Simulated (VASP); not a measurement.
# CsCl in VASP: a series of runs

Runs on CsCl. Level: PBE. Tasks: single point.

All numbers are computed with VASP 6.6.1; they aren't measurements. Logs are shortened: lines on timing, memory, paths and dates and some standing lists are left out, and cuts for length are marked.

## Step 1: The cell of the first run

Symmetry: Fm-3m, No. 225, cubic system. Conventional cell: a = 7.320 Å, b = 7.320 Å, c = 7.320 Å, α = 90.00°, β = 90.00°, γ = 90.00°. Cs (site symmetry m-3m) has 6 Cl at 3.66 Å within 4.8 Å. Within 4.8 Å of Cl (site symmetry m-3m) lie 6 Cs at 3.66 Å.

## Step 2: Single point, PBE (strained)

The input, INCAR:

```
PREC     = Accurate       # precision mode
ENCUT    = 500            # plane-wave cutoff, eV
EDIFF    = 1E-6           # SCF threshold, eV
ISMEAR   = 0              # smearing method
SIGMA    = 0.02           # smearing width, eV
LREAL    = F              # projectors in reciprocal space
LASPH    = T              # aspherical terms in the spheres
NELM     = 120            # most SCF steps
ALGO     = Normal         # electronic algorithm
ISIF     = 2              # what is computed and relaxed
LWAVE    = F              # write WAVECAR
LCHARG   = F              # write CHGCAR
GGA      = PE             # functional
NBANDS   = 15             # bands
GGA_COMPAT= F
```

The input, KPOINTS:

```
Automatic mesh
0
Gamma
  6 6 6
```

The input, POSCAR:

```
CsCl
1.0
    0.0000000000      3.6598419000      3.6598419000
    3.6598419000      0.0000000000      3.6598419000
    3.6598419000      3.6598419000      0.0000000000
Cs Cl
1 1
Direct
    0.0000000000      0.0000000000      0.0000000000
    0.5000000000      0.5000000000      0.5000000000
```

Potentials or basis: VASP PAW PBE potentials, release 64 (Cs_sv, Cl).

On the command line:

```sh
> cat potpaw_PBE.64/Cs_sv/POTCAR potpaw_PBE.64/Cl/POTCAR > POTCAR
> mpirun -np 1 vasp_std > vasp.out
```

OUTCAR:

```text
PREC = Accurate
   ENCUT = 500
   EDIFF = 1E-6
   ISMEAR = 0
   LREAL = F
   LASPH = T
   NELM = 120
   ISIF = 2
   GGA = PE

 ion  position               nearest neighbor table
   1  0.000  0.000  0.000-
   2  0.500  0.500  0.500-

  LATTYP: Found a face centered cubic cell.
 ALAT       =     7.3196838000

  Lattice vectors:

 A1 = (   0.0000000000,   3.6598419000,   3.6598419000)
 A2 = (   3.6598419000,   0.0000000000,   3.6598419000)
 A3 = (   3.6598419000,   3.6598419000,   0.0000000000)

Analysis of symmetry for initial positions (statically):
=====================================================================
 Subroutine PRICEL returns:
 Original cell was already a primitive cell.

 Routine SETGRP: Setting up the symmetry group for a
 face centered cubic supercell.

 Subroutine GETGRP returns: Found 48 space group operations
 (whereof 48 operations were pure point group operations)
 out of a pool of 48 trial point group operations.

The static configuration has the point symmetry O_h .

Analysis of symmetry for dynamics (positions and initial velocities):
=====================================================================
 Subroutine PRICEL returns:
 Original cell was already a primitive cell.

 Routine SETGRP: Setting up the symmetry group for a
 face centered cubic supercell.

 Subroutine GETGRP returns: Found 48 space group operations
 (whereof 48 operations were pure point group operations)
 out of a pool of 48 trial point group operations.

The dynamic configuration has the point symmetry O_h .

 Subroutine INISYM returns: Found 48 space group operations
 (whereof 48 operations are pure point group operations),
 and found     1 'primitive' translations

----------------------------------------------------------------------------------------

                                     Primitive cell

  volume of cell :      98.0431

  direct lattice vectors                    reciprocal lattice vectors
     0.000000000  3.659841900  3.659841900    -0.136617923  0.136617923  0.136617923
     3.659841900  0.000000000  3.659841900     0.136617923 -0.136617923  0.136617923
     3.659841900  3.659841900  0.000000000     0.136617923  0.136617923 -0.136617923

  length of vectors
     5.175798051  5.175798051  5.175798051     0.236629184  0.236629184  0.236629184

  position of ions in fractional coordinates (direct lattice)
     0.000000000  0.000000000  0.000000000
     0.500000000  0.500000000  0.500000000

  ion indices of the primitive-cell ions
   primitive index   ion index
                 1           1
                 2           2

----------------------------------------------------------------------------------------

 KPOINTS: Automatic mesh

Automatic generation of k-mesh.
 Grid dimensions read from file:
 generate k-points for:    6    6    6

 Generating k-lattice:

  Cartesian coordinates                     Fractional coordinates (reciprocal lattice)
    -0.022769654  0.022769654  0.022769654     0.166666667  0.000000000  0.000000000
     0.022769654 -0.022769654  0.022769654     0.000000000  0.166666667  0.000000000
     0.022769654  0.022769654 -0.022769654     0.000000000  0.000000000  0.166666667

  Length of vectors
     0.039438197  0.039438197  0.039438197

  Shift w.r.t. Gamma in fractional coordinates (k-lattice)
     0.000000000  0.000000000  0.000000000

 Subroutine IBZKPT returns following result:
 ===========================================

 Found     16 irreducible k-points:

 Following reciprocal coordinates:
            Coordinates               Weight
  0.000000  0.000000  0.000000      1.000000
  0.166667  0.000000  0.000000      8.000000
  0.333333  0.000000  0.000000      8.000000
  0.500000  0.000000  0.000000      4.000000
  0.166667  0.166667  0.000000      6.000000
  0.333333  0.166667  0.000000     24.000000
[... 8 lines left out ...]
 -0.333333  0.333333  0.166667     24.000000
 -0.333333  0.500000  0.166667     12.000000
   k-points           NKPTS =     16   k-points in BZ     NKDIM =     16   number of bands    NBANDS=     15
   number of dos      NEDOS =    301   number of ions     NIONS =      2
   total plane-waves  NPLWV =  64000
   dimension x,y,z NGX =    40 NGY =   40 NGZ =   40
   dimension x,y,z NGXF=    80 NGYF=   80 NGZF=   80
   ions per type =               1   1
   NGX,Y,Z   is equivalent  to a cutoff of  12.85, 12.85, 12.85 a.u.
   NGXF,Y,Z  is equivalent  to a cutoff of  25.70, 25.70, 25.70 a.u.
 SYSTEM =  unknown system
   PREC   = accura    normal or accurate (medium, high low for compatibility)
   ISTART =      0    job   : 0-new  1-cont  2-samecut
   ICHARG =      2    charge: 1-file 2-atom 10-const
   ISPIN  =      1    spin polarized calculation?
   LNONCOLLINEAR =      F non collinear calculations
   LSORBIT =      F    spin-orbit coupling
   LASPH  =      T    aspherical Exc in radial PAW
   ENCUT  =  500.0 eV  36.75 Ry    6.06 a.u.   9.44  9.44  9.44*2*pi/ulx,y,z
   NELM   =    120;   NELMIN=  2; NELMDL= -5     # of ELM steps
   EDIFF  = 0.1E-05   stopping-criterion for ELM
   LREAL  =      F    real-space projection
   EDIFFG = 0.1E-04   stopping-criterion for IOM
   NSW    =      0    number of steps for IOM
   IBRION =     -1    ionic relax: 0-MD 1-quasi-New 2-CG
   NFREE  =      0    steps in history (QN), initial steepest desc. (CG)
   ISIF   =      2    stress and relaxation
   ISYM   =      2    0-nonsym 1-usesym 2-fastsym
   POTIM  = 0.5000    time-step for ionic-motion
   TEBEG  =    0.0;   TEEND  =   0.0 temperature during run
   PSTRESS=    0.0 pullay stress
   NELECT =      16.0000    total number of electrons
   NUPDOWN=      -1.0000    fix difference up-down
   EMIN   =  10.00;   EMAX   =-10.00  energy-range for DOS
   EFERMI =   0.00;   METHOD = LEGACY
   ISMEAR =     0;   SIGMA  =   0.02  broadening in eV -4-tet -1-fermi 0-gaus
   EFERMI_NEDOS =   21; number of points for ismear=-14 and -15
   IALGO  =     38    algorithm
   IMIX   =      4    mixing-type and parameters
     AMIX     =   0.40;   BMIX     =  1.00
     AMIX_MAG =   1.60;   BMIX_MAG =  1.00
  volume/ion in A,a.u.               =      49.02       330.81
  Fermi-wavevector in a.u.,A,eV,Ry     =   0.894628  1.690602 10.889550  0.800359
  Thomas-Fermi vector in A             =   2.016857
   LORBIT       =      0    0 simple, 1 ext, 2 COOP (PROOUT), +10 PAW based schemes
   GGA     = PE    functional components
   LHFCALC =     F    Hartree Fock is set to
   AEXX    =    0.0000 exact exchange contribution
   IVDW    =     0    specifies the selected vdW correction
   LEPSILON=     F    determine dielectric tensor
   LRPA    =     F    only Hartree local field effects (RPA)
 non-spin polarized calculation
 Gauss-broadening in eV      SIGMA  =   0.02
  energy-cutoff  :      500.00
  volume of cell :       98.04
 maximum number of plane-waves:      2523
 NGX is ok and might be reduce to    40
   NGX = 19   NGY = 19   NGZ = 19

 number of electron      16.0000001 magnetization

 Free energy of the ion-electron system (eV)
  ---------------------------------------------------
  ext. energy  EPLUGINS =         0.00000000
  ---------------------------------------------------
  free energy    TOTEN  =        -6.60781878 eV

  energy without entropy =       -6.60781878  energy(sigma->0) =       -6.60781878

 E-fermi :  -1.8924     XC(G=0):  -6.6965

 val. band max:       -2.0234870702   @ k =   0.0000   0.0000   0.0000
 cond. band min:       2.5216259402   @ k =   0.0000   0.0000   0.0000
 fundamental gap:      4.5451130104
 Fermi energy:        -1.8924495210

 k-point     1 :       0.0000    0.0000    0.0000
  band No.  band energies     occupation
      1     -21.2852      2.00000
      2     -13.8196      2.00000
      3      -8.0158      2.00000
      4      -8.0158      2.00000
      5      -8.0158      2.00000
      6      -2.0235      2.00000
      7      -2.0235      2.00000
      8      -2.0235      2.00000
      9       2.5216      0.00000
     10       4.8793      0.00000
     11       4.8793      0.00000
     12       4.8793      0.00000
     13       5.7015      0.00000
     14       5.7015      0.00000
     15       8.4603      0.00000

 k-point     2 :       0.1667    0.0000    0.0000
  band No.  band energies     occupation
      1     -21.2811      2.00000
      2     -13.8262      2.00000
      3      -8.0387      2.00000
      4      -8.0190      2.00000
      5      -8.0190      2.00000
      6      -2.1658      2.00000
      7      -2.0869      2.00000
      8      -2.0869      2.00000
      9       3.0133      0.00000
     10       4.7628      0.00000
     11       5.1383      0.00000
     12       5.1383      0.00000
     13       6.0068      0.00000
     14       6.0068      0.00000
     15       9.2457      0.00000

 k-point     3 :       0.3333    0.0000    0.0000
  band No.  band energies     occupation
      1     -21.2728      2.00000
      2     -13.8394      2.00000
      3      -8.0843      2.00000
      4      -8.0253      2.00000
      5      -8.0253      2.00000
      6      -2.4080      2.00000
      7      -2.2076      2.00000
      8      -2.2076      2.00000
      9       4.1038      0.00000
     10       4.8165      0.00000
     11       5.7930      0.00000
     12       5.7930      0.00000
     13       6.8174      0.00000
     14       6.8174      0.00000
     15       9.1422      0.00000

 k-point     4 :       0.5000    0.0000    0.0000
  band No.  band energies     occupation
      1     -21.2686      2.00000
      2     -13.8460      2.00000
      3      -8.1069      2.00000
      4      -8.0283      2.00000
      5      -8.0283      2.00000
      6      -2.5142      2.00000
      7      -2.2654      2.00000
      8      -2.2654      2.00000
      9       4.5539      0.00000
     10       5.2835      0.00000
     11       6.2369      0.00000
     12       6.2369      0.00000
     13       7.7830      0.00000
     14       7.7830      0.00000
     15       8.2749      0.00000
[... 163 lines left out ...]
 k-point    14 :       0.5000    0.3333    0.1667
  band No.  band energies     occupation
      1     -21.2678      2.00000
      2     -13.8309      2.00000
      3      -8.1344      2.00000
      4      -8.1261      2.00000
      5      -8.0471      2.00000
      6      -2.3310      2.00000
      7      -2.2059      2.00000
      8      -2.0693      2.00000
      9       4.2636      0.00000
     10       4.5563      0.00000
     11       5.9301      0.00000
     12       6.5606      0.00000
     13       6.9195      0.00000
     14       7.5907      0.00000
     15       7.7203      0.00000

 k-point    15 :      -0.3333    0.3333    0.1667
  band No.  band energies     occupation
      1     -21.2652      2.00000
      2     -13.8303      2.00000
      3      -8.1679      2.00000
      4      -8.1531      2.00000
      5      -8.0433      2.00000
      6      -2.3361      2.00000
      7      -2.1513      2.00000
      8      -2.1308      2.00000
      9       4.6568      0.00000
     10       4.7838      0.00000
     11       5.7309      0.00000
     12       6.6716      0.00000
     13       7.0761      0.00000
     14       7.4213      0.00000
     15       8.3374      0.00000

 k-point    16 :      -0.3333    0.5000    0.1667
  band No.  band energies     occupation
      1     -21.2641      2.00000
      2     -13.8226      2.00000
      3      -8.2306      2.00000
      4      -8.1545      2.00000
      5      -8.0617      2.00000
      6      -2.2412      2.00000
      7      -2.0961      2.00000
      8      -2.0679      2.00000
      9       4.0658      0.00000
     10       5.3454      0.00000
     11       5.3893      0.00000
     12       6.7098      0.00000
     13       7.0374      0.00000
     14       7.5789      0.00000
     15       8.3904      0.00000

------------------------ aborting loop because EDIFF is reached ----------------------------------------

  FORCE on cell =-STRESS in cart. coord.  units (eV):
  Direction    XX          YY          ZZ          XY          YZ          ZX
  --------------------------------------------------------------------------------------
  -------------------------------------------------------------------------------------
  Total       -0.5906949     -0.5906949     -0.5906949      0.0000000     -0.0000000      0.0000000
  in kB       -9.6528780     -9.6528780     -9.6528780      0.0000000     -0.0000000      0.0000000
  external PRESSURE =      -9.6528780 kB  Pullay stress =       0.0000000 kB

 VOLUME and BASIS-vectors are now :
 -----------------------------------------------------------------------------
  energy-cutoff  :      500.00
  volume of cell :       98.04
      direct lattice vectors                 reciprocal lattice vectors
     0.000000000  3.659841900  3.659841900    -0.136617923  0.136617923  0.136617923
     3.659841900  0.000000000  3.659841900     0.136617923 -0.136617923  0.136617923
     3.659841900  3.659841900  0.000000000     0.136617923  0.136617923 -0.136617923

 POSITION                                       TOTAL-FORCE (eV/Angst)
 -----------------------------------------------------------------------------------
      0.00000      0.00000      0.00000         0.000000      0.000000     -0.000000
      3.65984      3.65984      3.65984         0.000000      0.000000      0.000000
 -----------------------------------------------------------------------------------
    total drift:                                0.000000     -0.000000      0.000000

  FREE ENERGIE OF THE ION-ELECTRON SYSTEM (eV)
  ---------------------------------------------------
  free  energy   TOTEN  =        -6.6078187760 eV

  energy  without entropy=       -6.6078187760  energy(sigma->0) =       -6.60781878
```

Wall time 40 s (1 thread of Intel Xeon 8259CL, shared host); peak memory 0.24 GiB.

What came out:

| Quantity | Value |
| --- | --- |
| Free energy | -6.6078 eV |
| Pressure | -1.0 GPa |
| Band gap on the k mesh | 4.55 eV, direct |

Caveat: the cell differs from its parent crystal (strained); spin-orbit coupling is left out, which moves the levels of the heavy elements. A k mesh can miss the band edges.

## Step 3: Single point, PBE (one atom moved)

The input, INCAR:

```
  ALGO = Normal
  EDIFF = 1E-6
  ENCUT = 500
  GGA = PE
  GGA_COMPAT = F
  ISIF = 2
  ISMEAR = 0
  LASPH = T
  LCHARG = F
  LREAL = F
  LWAVE = F
  NBANDS = 15
  NELM = 120
  PREC = Accurate
  SIGMA = 0.02
```

The input, KPOINTS:

```
k-points
0
Gamma
  6 6 6
```

The input, POSCAR:

```
CsCl
1.0
    0.0000000000      3.5100000000      3.5100000000
    3.5100000000      0.0000000000      3.5100000000
    3.5100000000      3.5100000000      0.0000000000
Cs Cl
1 1
Direct
    0.0000000000      0.0000000000      0.0000000000
    0.4871794872      0.5128205128      0.5128205128
```

Potentials or basis: VASP PAW PBE potentials, release 64 (Cs_sv, Cl).

On the command line:

```sh
> cat potpaw_PBE.64/Cs_sv/POTCAR potpaw_PBE.64/Cl/POTCAR > POTCAR
> mpirun -np 1 vasp_std > vasp.out
```

It took 45 s on 1 thread of Intel Xeon 8259CL, shared host; peak memory 0.21 GiB.

Results (log left out):

| Quantity | Value |
| --- | --- |
| Free energy | -6.6310 eV |
| Pressure | 0.4 GPa |
| Largest force | 0.083 eV/Å |
| Band gap on the k mesh | 4.90 eV, indirect (least direct gap 4.91 eV) |

Forces in eV/Å, atoms in the order of the input:
```
Cs   0.083  0.000  0.000
Cl  -0.083  0.000  0.000
```

Stress tensor (GPa, compression positive):
```
0.43 0.00 0.00
0.00 0.31 0.00
0.00 0.00 0.31
```

Levels at points of the mesh, in eV from the valence-band top:
| k point | band 4 | band 5 | band 6 | band 7 | band 8 | band 9 | band 10 | band 11 | band 12 | band 13 |
| --- | --- | --- | --- | --- | --- | --- | --- | --- | --- | --- |
| (0.00, 0.00, 0.00) | -5.68 | -5.68 | -0.02 | -0.02 | -0.02 | 4.90 | 7.03 | 7.03 | 7.03 | 7.93 |
| (0.50, 0.00, 0.00) | -5.69 | -5.69 | -0.63 | -0.36 | -0.36 | 6.93 | 7.77 | 8.69 | 8.69 | 10.43 |
| (0.50, 0.50, 0.00) | -5.84 | -5.84 | -0.02 | -0.01 | 0.00 | 5.52 | 7.32 | 8.93 | 9.16 | 9.73 |
| (0.00, 0.50, 0.50) | -5.84 | -5.84 | -0.01 | 0.00 | 0.00 | 5.51 | 7.32 | 8.93 | 9.05 | 9.85 |

Caveat: the cell differs from its parent crystal (one atom moved); spin-orbit coupling is left out, which moves the levels of the heavy elements.
